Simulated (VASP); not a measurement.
# HgPb (P1) in VASP: single point with LDA

Aim: the single point of HgPb with LDA.

Program: VASP 6.6.1. These are calculated values, not measurements. Logs are shortened: lines on timing, memory, paths and dates and some standing lists are left out, and cuts for length are marked.

### 1 The cell of the first run

The typed cell holds 2 atoms: a = 3.604 Å, b = 3.789 Å, c = 4.960 Å, α = 107.98°, β = 109.65°, γ = 62.46°.

### 2 Single point, LDA, collinear spin, zero start

POSCAR reads:

```
HgPb
1.0
    1.8267700000      3.1065490000      0.0473350000
   -2.0076970000      3.2110070000      0.1180830000
   -0.0258710000     -1.9895160000      4.5434770000
Hg Pb
1 1
Direct
    0.0369440000      0.9493560000      0.9700540000
    0.5521090000      0.4902530000      0.4849180000
```

INCAR.step1 reads:

```
SYSTEM = HgPb
PREC = Accurate
ENCUT = 520
EDIFF = 1E-7
ISMEAR = -1
SIGMA = 0.0224
LREAL = .FALSE.
LASPH = .TRUE.
NELM = 150
ALGO = Normal
ISIF = 2
LWAVE = .FALSE.
LCHARG = .TRUE.
ISPIN = 2
MAGMOM = 0 0
NBANDS = 24
```

KPOINTS.step1 reads:

```
Automatic mesh
0
Gamma
  6 5 4
  0 0.5 0.5
```

INCAR.step2 reads:

```
SYSTEM = HgPb
PREC = Accurate
ENCUT = 520
EDIFF = 1E-7
ISMEAR = -5
SIGMA = 0.0224
LREAL = .FALSE.
LASPH = .TRUE.
NELM = 150
ALGO = Normal
ISIF = 2
LWAVE = .FALSE.
LCHARG = .FALSE.
ISPIN = 2
MAGMOM = 0 0
LORBIT = 11
NBANDS = 24
NEDOS = 1001
ICHARG = 11
```

KPOINTS.step2 reads:

```
Automatic mesh
0
G
  9 8 6
  0 0 0
```

Potentials or basis: VASP PAW LDA potentials, release 64 (Hg, Pb_d).

Run with:

```bash
$ cat potpaw_LDA.64/Hg/POTCAR potpaw_LDA.64/Pb_d/POTCAR > POTCAR
$ cp INCAR.step1 INCAR
$ cp KPOINTS.step1 KPOINTS
$ mpirun -np 1 vasp_std > vasp.out
$ cp INCAR.step2 INCAR
$ cp KPOINTS.step2 KPOINTS
$ mpirun -np 1 vasp_std > vasp.out
```

OUTCAR:

```text
SYSTEM = HgPb
   PREC = Accurate
   ENCUT = 520
   EDIFF = 1E-7
   ISMEAR = -5
   LREAL = .FALSE.
   LASPH = .TRUE.
   NELM = 150
   ISIF = 2
   ISPIN = 2
   LORBIT = 11
   ICHARG = 11

 ion  position               nearest neighbor table
   1  0.037  0.949  0.970-   2 3.04   2 3.09   2 3.11   2 3.15   2 3.20   2 3.36
   2  0.552  0.490  0.485-   1 3.04   1 3.09   1 3.11   1 3.15   1 3.20   1 3.36

  LATTYP: Found a triclinic cell.
 ALAT       =     3.7888463670
 B/A-ratio  =     0.9512554929
 C/A-ratio  =     1.3804854989
 COS(alpha) =     0.0159360037
 COS(beta)  =     0.4317151578
 COS(gamma) =     0.4623109821

  Lattice vectors:

 A1 = (   2.0076970000,  -3.2110070000,  -0.1180830000)
 A2 = (  -1.8267700000,  -3.1065490000,  -0.0473350000)
 A3 = (   2.0335680000,  -1.2214910000,  -4.6615600000)

Analysis of symmetry for initial positions (statically):
=====================================================================
 Subroutine PRICEL returns:
 Original cell was already a primitive cell.

 Routine SETGRP: Setting up the symmetry group for a
 triclinic supercell.

 Subroutine GETGRP returns: Found  1 space group operations
 (whereof  1 operations were pure point group operations)
 out of a pool of  2 trial point group operations.

The static configuration has the point symmetry C_1 .

Analysis of symmetry for dynamics (positions and initial velocities):
=====================================================================
 Subroutine PRICEL returns:
 Original cell was already a primitive cell.

 Routine SETGRP: Setting up the symmetry group for a
 triclinic supercell.

 Subroutine GETGRP returns: Found  1 space group operations
 (whereof  1 operations were pure point group operations)
 out of a pool of  2 trial point group operations.

The dynamic configuration has the point symmetry C_1 .

Analysis of structural, dynamic, and magnetic symmetry:
=====================================================================
 Subroutine PRICEL returns:
 Original cell was already a primitive cell.

 Routine SETGRP: Setting up the symmetry group for a
 triclinic supercell.

 Subroutine GETGRP returns: Found  1 space group operations
 (whereof  1 operations were pure point group operations)
 out of a pool of  2 trial point group operations.

The overall configuration has the point symmetry C_1 .

 Subroutine INISYM returns: Found  1 space group operations
 (whereof  1 operations are pure point group operations),
 and found     1 'primitive' translations

[... 117 lines left out ...]
  volume/ion in A,a.u.               =      27.80       187.61
  Fermi-wavevector in a.u.,A,eV,Ry     =   1.270684  2.401244 21.968468  1.614637
  Thomas-Fermi vector in A             =   2.403658
   LORBIT       =     11    0 simple, 1 ext, 2 COOP (PROOUT), +10 PAW based schemes
   GGA     = CA    functional components
   LHFCALC =     F    Hartree Fock is set to
   AEXX    =    0.0000 exact exchange contribution
   IVDW    =     0    specifies the selected vdW correction
   LEPSILON=     F    determine dielectric tensor
   LRPA    =     F    only Hartree local field effects (RPA)
 spin polarized calculation
 Fermi weights with tetrahedron method with Bloechl corrections
  energy-cutoff  :      520.00
  volume of cell :       55.60
 maximum number of plane-waves:      1518

 number of electron      26.0000000 magnetization       0.0000003

 Free energy of the ion-electron system (eV)
  ---------------------------------------------------
  ext. energy  EPLUGINS =         0.00000000
  ---------------------------------------------------
  free energy    TOTEN  =        -5.11925378 eV

  energy without entropy =       -5.11925378  energy(sigma->0) =       -5.11925378

 E-fermi :   4.7327     XC(G=0): -10.5863

 val. band max:        4.8441431812   @ k =  -0.3333   0.3750   0.0000
 cond. band min:       4.6270703972   @ k =  -0.4444   0.1250   0.1667
 fundamental gap:     -0.2170727840
 Fermi energy:         4.7326724694

 spin component 1

 k-point     1 :       0.0000    0.0000    0.0000
  band No.  band energies     occupation
      1     -12.2345      1.00000
      2     -12.1784      1.00000
      3     -12.1689      1.00000
      4     -12.1183      1.00000
      5     -12.0871      1.00000
      6      -6.1706      1.00000
[... 637 lines left out ...]
     23      22.8235      0.00000
     24      23.0391      0.00000

 [... further k-points ...]

 spin component 2

 k-point     1 :       0.0000    0.0000    0.0000
  band No.  band energies     occupation
      1     -12.2345      1.00000
      2     -12.1784      1.00000
      3     -12.1689      1.00000
      4     -12.1183      1.00000
      5     -12.0871      1.00000
      6      -6.1706      1.00000
[... 637 lines left out ...]
     23      22.8237      0.00000
     24      23.0279      0.00000

 [... further k-points ...]

------------------------ aborting loop because EDIFF is reached ----------------------------------------

  FORCE on cell =-STRESS in cart. coord.  units (eV):
  Direction    XX          YY          ZZ          XY          YZ          ZX
  --------------------------------------------------------------------------------------
  -------------------------------------------------------------------------------------
  Total       -0.9665260     -0.8335404     -0.4226552      0.0967137      0.0196061      0.0189083
  in kB      -27.8508560    -24.0188204    -12.1789884      2.7868477      0.5649573      0.5448496
  external PRESSURE =     -21.3495550 kB  Pullay stress =       0.0000000 kB

 VOLUME and BASIS-vectors are now :
 -----------------------------------------------------------------------------
  energy-cutoff  :      520.00
  volume of cell :       55.60
      direct lattice vectors                 reciprocal lattice vectors
     1.826770000  3.106549000  0.047335000     0.266613257  0.164004393  0.073333025
    -2.007697000  3.211007000  0.118083000    -0.255545963  0.149296877  0.063919614
    -0.025871000 -1.989516000  4.543477000     0.003863890 -0.005588797  0.217670511

 POSITION                                       TOTAL-FORCE (eV/Angst)
 -----------------------------------------------------------------------------------
     -1.86363      1.23322      4.52127        -0.055395      0.068703      0.255757
      0.01175      2.32461      2.28724         0.055395     -0.068703     -0.255757
 -----------------------------------------------------------------------------------
    total drift:                               -0.000814      0.001061      0.000766

  FREE ENERGIE OF THE ION-ELECTRON SYSTEM (eV)
  ---------------------------------------------------
  free  energy   TOTEN  =        -5.1192537753 eV

  energy  without entropy=       -5.1192537753  energy(sigma->0) =       -5.11925378

 total charge

# of ion       s       p       d       tot
------------------------------------------
    1        0.895   0.286   9.294  10.475
    2        1.394   0.744   9.814  11.952
--------------------------------------------------
tot          2.289   1.030  19.108  22.427

 magnetization (x)

# of ion       s       p       d       tot
------------------------------------------
    1        0.000   0.000   0.000   0.000
    2       -0.000  -0.000  -0.000  -0.000
--------------------------------------------------
tot         -0.000  -0.000   0.000  -0.000
```

OSZICAR.step1:

```text
N       E                     dE             d eps       ncg     rms          rms(c)
DAV:   1     0.247897927215E+03    0.24790E+03   -0.12824E+04  5776   0.123E+03
DAV:   2     0.793886037789E+01   -0.23996E+03   -0.22762E+03  6064   0.342E+02
DAV:   3    -0.498002181229E+01   -0.12919E+02   -0.12844E+02  7184   0.873E+01
DAV:   4    -0.525121569317E+01   -0.27119E+00   -0.27112E+00  6768   0.128E+01
DAV:   5    -0.526105271838E+01   -0.98370E-02   -0.98367E-02  7888   0.254E+00    0.289E+00
DAV:   6    -0.512890670485E+01    0.13215E+00   -0.30005E-01  6928   0.463E+00    0.254E+00
DAV:   7    -0.512144448538E+01    0.74622E-02   -0.27359E-02  7136   0.116E+00    0.146E+00
DAV:   8    -0.511850879563E+01    0.29357E-02   -0.30115E-03  7216   0.611E-01    0.722E-02
DAV:   9    -0.511841634743E+01    0.92448E-04   -0.34586E-04  7360   0.192E-01    0.221E-02
DAV:  10    -0.511841491715E+01    0.14303E-05   -0.43245E-05  7040   0.657E-02    0.158E-02
DAV:  11    -0.511841511524E+01   -0.19809E-06   -0.14322E-06  7952   0.864E-03    0.728E-03
DAV:  12    -0.511841523027E+01   -0.11503E-06   -0.86639E-07  7904   0.101E-02    0.338E-03
DAV:  13    -0.511841520737E+01    0.22896E-07   -0.77459E-08  4568   0.358E-03
   1 F= -.51184152E+01 E0= -.51175210E+01  d E =-.178836E-02  mag=     0.0000
```

Run time: 3.4 min. Hardware: 1 thread of AMD EPYC 9R45 (Zen 5), shared host; peak memory 0.46 GiB.

Results:

```
Net moment                                            : 0.00 μB per cell
Valence electrons inside the program's atomic spheres : Hg 10.47; Pb 11.95
```

Caveat: the k points lie up to 0.38 Å⁻¹ apart; spin-orbit coupling is left out, which moves the levels of the heavy elements; tetrahedron occupations give inexact forces and stress in metals.
